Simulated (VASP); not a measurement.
A run of VASP 6.6.1 is set up as follows.

INCAR

```
SYSTEM = WS2
PREC = Accurate
ENCUT = 520
EDIFF = 1E-7
ISMEAR = 0
SIGMA = 0.05
LREAL = Auto
LASPH = .True.
NELM = 80
ALGO = Fast
ISIF = 2
LWAVE = .False.
LCHARG = .False.
LDIPOL = .True.
IDIPOL = 3
DIPOL = 0.5 0.5 0.500
GGA = PS
NBANDS = 122
```

Contents of KPOINTS:

```
regular mesh
0
Gamma
  8 2 1
  0 0 0
```

File POSCAR:

```
WS2
1.0
    3.1461313721      0.0000000000      0.0000000000
    0.0000000000     12.6917303819      0.0000000000
    0.0000000000      0.0000000000     24.9903088703
W S
8 16
Direct
    0.0000000000      0.2500000000      0.3001163387
    0.0000000000      0.7500000000      0.3728013064
    0.5000000000      0.2500000000      0.4091437903
    0.5000000000      0.7500000000      0.4818287581
    0.0000000000      0.2500000000      0.5181712419
    0.0000000000      0.7500000000      0.5908562097
    0.5000000000      0.2500000000      0.6271986936
    0.5000000000      0.7500000000      0.6998836613
    0.0000000000      0.8735108938      0.3001163387
    0.0000000000      0.6264891062      0.3001163387
    0.0000000000      0.3735108938      0.3728013064
    0.0000000000      0.1264891062      0.3728013064
    0.5000000000      0.8735108938      0.4091437903
    0.5000000000      0.6264891062      0.4091437903
    0.5000000000      0.3735108938      0.4818287581
    0.5000000000      0.1264891062      0.4818287581
    0.0000000000      0.8735108938      0.5181712419
    0.0000000000      0.6264891062      0.5181712419
    0.0000000000      0.3735108938      0.5908562097
    0.0000000000      0.1264891062      0.5908562097
    0.5000000000      0.8735108938      0.6271986936
    0.5000000000      0.6264891062      0.6271986936
    0.5000000000      0.3735108938      0.6998836613
    0.5000000000      0.1264891062      0.6998836613
```

Potentials or basis: VASP PAW PBE potentials, release 64 (W_sv, S).

Run with:

```sh
$ cat potpaw_PBE.64/W_sv/POTCAR potpaw_PBE.64/S/POTCAR > POTCAR
$ mpirun -np 1 vasp_std > vasp.out
```

(1) Predict the largest force.

(2) Predict the band gap on the k mesh.

Answers

(1) 3.713 eV/Å.

(2) zero (bands 104 and 105 overlap by 0.21 eV).

Caveat: the PAW data sets were made with another functional, which shifts forces and pressure a little; spin-orbit coupling is left out, which moves the levels of the heavy elements.

The PBEsol single point behind this (24 atoms in its input) took 94 min on one MPI rank of virtual AMD Turin. The host was shared with other jobs.
